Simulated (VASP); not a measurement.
Input of a VASP 6.6.1 run:

File INCAR:

```
SYSTEM = Ga7PdN8
PREC     = Accurate       ! precision mode
ENCUT    = 520            ! plane-wave cutoff, eV
EDIFF    = 1E-7           ! SCF threshold, eV
ISMEAR   = 0              ! smearing method
SIGMA    = 0.05           ! smearing width, eV
LREAL    = Auto         
LASPH    = .True.         ! aspherical terms in the spheres
NELM     = 150            ! most SCF steps
ALGO     = Normal         ! electronic algorithm
ISIF     = 2              ! what is computed and relaxed
LWAVE    = .False.        ! write WAVECAR
LCHARG   = .False.        ! write CHGCAR
ISPIN    = 2              ! spin polarisation
MAGMOM   = 1.14 0.01 0.01 0.01 0.01 0.01 0.01 0 0.27 0.01 0.01 0.01 0.33 0.33 0.33 0.01 ! initial moments
LORBIT   = 11             ! projections on sites
NUPDOWN  = 3.0            ! fixed moment
LMAXMIX  = 4              ! l up to which the mixer works
LDAU     = .True.         ! DFT+U
LDAUTYPE = 2            
LDAUL    = 2 -1 -1        ! shell
LDAUU    = 2 0 0          ! U, eV
LDAUJ    = 0 0 0        
LDAUPRINT= 1            
GGA      = PS             ! functional
NBANDS   = 88             ! bands
```

Contents of KPOINTS:

```
regular mesh
0
Gamma
  3 3 3
  0 0 0
```

POSCAR

```
Ga7PdN8
1.0
    6.3800000000      0.0000000000      0.0000000000
   -3.1900000000      5.5252421000      0.0000000000
    0.0000000000      0.0000000000      5.1890000000
Pd Ga N
1 7 8
Direct
    0.3333333333      0.1666666667      0.9970661367
    0.3367868153      0.6683934076      0.0013916944
    0.8316065924      0.1632131847      0.0013916944
    0.8316065924      0.6683934076      0.0013916944
    0.1645381660      0.3354618340      0.4974567470
    0.1645381660      0.8290763319      0.4974567470
    0.6709236681      0.3354618340      0.4974567470
    0.6666666667      0.8333333333      0.4986304684
    0.3333333333      0.1666666667      0.4037776122
    0.3349280613      0.6674640307      0.3738691721
    0.8325359693      0.1650719387      0.3738691721
    0.8325359693      0.6674640307      0.3738691721
    0.1551430545      0.3448569455      0.8695298536
    0.1551430545      0.8102861089      0.8695298536
    0.6897138911      0.3448569455      0.8695298536
    0.6666666667      0.8333333333      0.8737833818
```

Potentials or basis: VASP PAW PBE potentials, release 64 (Pd, Ga_d, N).

Launch:

```sh
$ cat potpaw_PBE.64/Pd/POTCAR potpaw_PBE.64/Ga_d/POTCAR potpaw_PBE.64/N/POTCAR > POTCAR
$ mpirun -np 1 vasp_std > vasp.out
```

**Question.** Estimate the pressure.

**Answer.** 3.4 GPa.

**Question.** Estimate the largest force.

**Answer.** 0.323 eV/Å.

Forces in eV/Å, atoms in the order of the input:
```
Pd   0.000  0.000  0.147
Ga  -0.044 -0.026 -0.040
Ga   0.000  0.051 -0.040
Ga   0.044 -0.026 -0.040
Ga   0.049 -0.028  0.052
Ga   0.000  0.057  0.052
Ga  -0.049 -0.028  0.052
Ga   0.000  0.000  0.007
N    0.000  0.000 -0.165
N    0.015  0.009  0.031
N    0.000 -0.018  0.031
N   -0.015  0.009  0.031
N    0.274 -0.158 -0.063
N    0.000  0.317 -0.063
N   -0.274 -0.158 -0.063
N    0.000  0.000  0.071
```

Caveat: the k points lie up to 0.40 Å⁻¹ apart; the PAW data sets were made with another functional, which shifts forces and pressure a little; the total moment is fixed, so each spin has its own Fermi level and the state may be an excited one.

Timing: the PBEsol+U single point behind this (16 atoms in its input) needed 8.3 min of wall time on one MPI rank of Intel Xeon Platinum 8375C (Ice Lake). The host was shared, so the time is rough.
